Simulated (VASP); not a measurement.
## Ti: single point with LDA

System: Ti, a slab with vacuum.

```xyz
6
Lattice="2.7705 0.0000 0.0000 0.0000 4.4510 0.0000 0.0000 0.0000 23.3558" Properties=species:S:1:pos:R:3 pbc="T T T"
Ti    1.3852    0.0000    4.0000
Ti    0.0000    2.2255    5.2849
Ti    1.3852    0.0000    6.5698
Ti    1.3852    2.2255    7.8688
Ti    0.0000    0.0000    9.1438
Ti    1.3852    2.2255   10.3558
```

```
Program                : VASP 6.6.1
Task                   : single point
Functional             : LDA
Potentials or basis    : VASP PAW LDA potentials, release 64 (Ti_sv)
Cutoff                 : 400 eV
k mesh                 : 10 × 6 × 1
Occupations            : gaussian, width 0.1 eV
Spin                   : no spin polarisation
Dipole correction      : yes
Further INCAR settings : ALGO = Normal; EDIFF = 1e-06; NBANDS = 45; NELMDL = -8
```

```json
{
  "Largest force": "0.391 eV/Å",
  "Band gap on the k mesh": "zero (bands 36 and 37 overlap by 0.17 eV)"
}
```

Forces in eV/Å, atoms in the order of the input:
```
Ti   0.000  0.000  0.391
Ti   0.000  0.000 -0.072
Ti   0.000  0.000 -0.314
Ti   0.000  0.000  0.021
Ti   0.000  0.000 -0.021
Ti   0.000  0.000 -0.006
```

Levels at points of the mesh, in eV from the Fermi level:
```tsv
k point	band 32	band 33	band 34	band 35	band 36	band 37	band 38	band 39	band 40	band 41
(0.00, 0.00, 0.00)	-0.86	-0.71	-0.61	-0.18	0.07	0.08	0.11	0.34	0.39	0.87
(0.50, 0.00, 0.00)	-1.38	-0.83	-0.82	-0.72	-0.27	0.08	0.36	0.54	0.70	0.76
(0.00, 0.50, 0.00)	-0.66	-0.52	-0.51	-0.31	-0.30	0.26	0.26	0.38	0.41	0.74
(0.50, 0.50, 0.00)	-1.06	-0.71	-0.70	-0.17	-0.17	0.65	0.76	0.77	0.79	1.03
```

Run time: 8 min on 1 thread of Intel Xeon 8481C (shared host), peak memory 0.31 GiB.
